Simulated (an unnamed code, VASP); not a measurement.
## HfGe3 in VASP and in the unnamed code

```
Hf Ge
1.0
     4.55685    0.00000    0.00000
     0.00000    4.55685    0.00000
     0.00000    0.00000    4.55685
Hf Ge
1 3
Direct
  0.00000 0.00000 0.00000
  0.50000 0.00000 0.00000
  0.00000 0.50000 0.00000
  0.00000 0.00000 0.50000
```

Alike in both runs: task relaxation of cell and atoms; functional PBE; k mesh 4 × 4 × 4; occupations gaussian, width 0.1 eV; no spin polarisation.

```csv
,VASP,unnamed code
version,VASP 6.6.1,unnamed code
potentials or method,"VASP PAW PBE potentials, release 64 (Hf_pv, Ge_d), cutoff 600 eV","scalar-relativistic, plane waves, PAW"
valence electrons in the cell,52,68
```

|  | VASP | unnamed code | unnamed code less VASP |
| --- | --- | --- | --- |
| gap on the k mesh at the Fermi level, each at its own relaxed structure (eV) | none | none | - |
| relaxed volume (Å³/atom) | 35.19 | 35.04 | -0.152 |
| relaxed cell length with the largest relative difference (Å) | 5.202 | 5.194 | -0.0075 |

A gap of «none» marks a metal or a gap that the smearing closes. VASP's potentials hold 52 valence electrons a cell and the unnamed code's 68, so a difference there can come from the potentials and not from the codes.

Neither program's run includes spin-orbit coupling. Noted on VASP's run: the volume moved by over 15 %.

Cost of the runs:

- unnamed code: 55 s of wall time on 1 thread of an Intel Xeon at 2.5 GHz (Skylake/Cascade Lake), started by `dft run input.yaml --threads 1 --pin off --max-ram 2560MiB --backend cpu --events-out ev --progress --plain --runs-dir out`.

Each run was timed once on a shared host, so it is rough. The unnamed code's time covers its whole relaxation, of 8 steps. The unnamed code was a development build.
